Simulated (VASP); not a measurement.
WSe3:

```
W Se
1.0
     6.42566    0.00000    0.00000
    -3.21283    5.56479    0.00000
     0.00000    0.00000    5.12047
W Se
2 6
Direct
  0.66667 0.33333 0.25000
  0.33333 0.66667 0.75000
  0.32515 0.16258 0.75000
  0.83742 0.16258 0.75000
  0.83742 0.67485 0.75000
  0.67485 0.83742 0.25000
  0.16258 0.83742 0.25000
  0.16258 0.32515 0.25000
```

The cell was generated, and may not be a known phase.

- Program: VASP 6.6.1
- Task: relaxation of cell and atoms
- Functional: PBE
- Potentials or basis: VASP PAW PBE potentials, release 64 (W_sv, Se)
- Cutoff: 600 eV
- k mesh: 3 × 3 × 4
- Occupations: gaussian, width 0.1 eV
- Spin: collinear spin, zero start
- Starting moments: [0.0, 0.0, 0.0, 0.0, 0.0, 0.0, 0.0, 0.0] μB

At the start: pressure -15.6 GPa; volume 22.89 Å³/atom.

How do energy, volume and symmetry change on relaxing?

Over 34 steps the energy falls by 1402.8 meV/atom and the volume is 29.67 Å³/atom (+29.6 %); space group P6_3/mmc (No. 194, to 0.1 Å) before and after; moment 0.00 μB per cell.

Step by step:
```csv
step,energy change (eV),largest force (eV/Å),pressure (GPa),volume (Å³)
1,0.0000,1.8992,-15.58,183.09
2,-2.8049,1.6046,17.28,130.14
3,-3.2278,1.8902,3.72,141.14
4,-4.1763,0.5376,5.74,141.40
5,-4.3284,0.5488,8.97,141.48
6,-4.8812,0.3223,-1.01,157.81
7,-4.8837,0.1390,-4.64,168.21
8,-5.6282,0.1317,-0.58,172.97
9,-8.7228,3.1730,19.10,177.38
10,-7.6906,4.7434,29.76,175.26
11,-8.3874,3.9185,23.04,176.71
12,-8.4478,3.9053,22.93,177.47
13,-8.6518,3.8733,22.36,179.69
14,-8.9104,3.6108,22.56,183.88
15,-8.8855,3.5052,22.86,185.34
16,-9.0708,3.3134,21.67,186.45
17,-9.5717,2.7593,18.30,189.81
18,-10.3418,1.7514,12.31,196.65
19,-11.0770,0.0923,2.93,210.81
20,-11.1173,0.2881,0.87,214.82
21,-11.1180,0.3462,0.56,215.47
22,-11.1249,0.3285,0.52,215.64
23,-11.1416,0.2749,0.39,216.14
24,-11.1571,0.1675,0.18,217.14
25,-11.1574,0.1506,0.15,217.30
26,-11.1598,0.1358,0.21,217.52
27,-11.1666,0.0900,0.37,218.19
28,-11.1768,0.0026,0.72,219.51
29,-11.1846,0.1950,1.43,222.17
30,-11.1863,0.1904,1.39,222.50
31,-11.1911,0.1771,1.28,223.47
32,-11.1995,0.1505,1.07,225.43
33,-11.2122,0.1000,0.68,229.36
34,-11.2225,0.0040,-0.01,237.35
```

Final structure:
```yaml
crystal:
  lattice:
    - [9.44485, 0.00000, 0.00000]
    - [-4.72242, 8.17948, 0.00000]
    - [0.00000, 0.00000, 3.07235]
  atoms:
    - { symbol: W, position: [0.66667, 0.33333, 0.25000] }
    - { symbol: W, position: [0.33333, 0.66667, 0.75000] }
    - { symbol: Se, position: [0.42319, 0.21160, 0.75000] }
    - { symbol: Se, position: [0.78840, 0.21160, 0.75000] }
    - { symbol: Se, position: [0.78840, 0.57681, 0.75000] }
    - { symbol: Se, position: [0.57681, 0.78840, 0.25000] }
    - { symbol: Se, position: [0.21160, 0.78840, 0.25000] }
    - { symbol: Se, position: [0.21160, 0.42319, 0.25000] }
```

Caveat: the volume moved by over 15 % at a fixed basis, so the end points are rough; this functional lacks dispersion, which binds layers or chains, so the pressure and a relaxed spacing across them are unreliable.

The PBE cell relaxation behind this (8 atoms in its input) took 42 min of wall time on one MPI rank of Intel Xeon 6975P-C (Granite Rapids). Launch command: `mpirun -np 1 vasp_std > vasp.out`. The host was shared with other jobs.
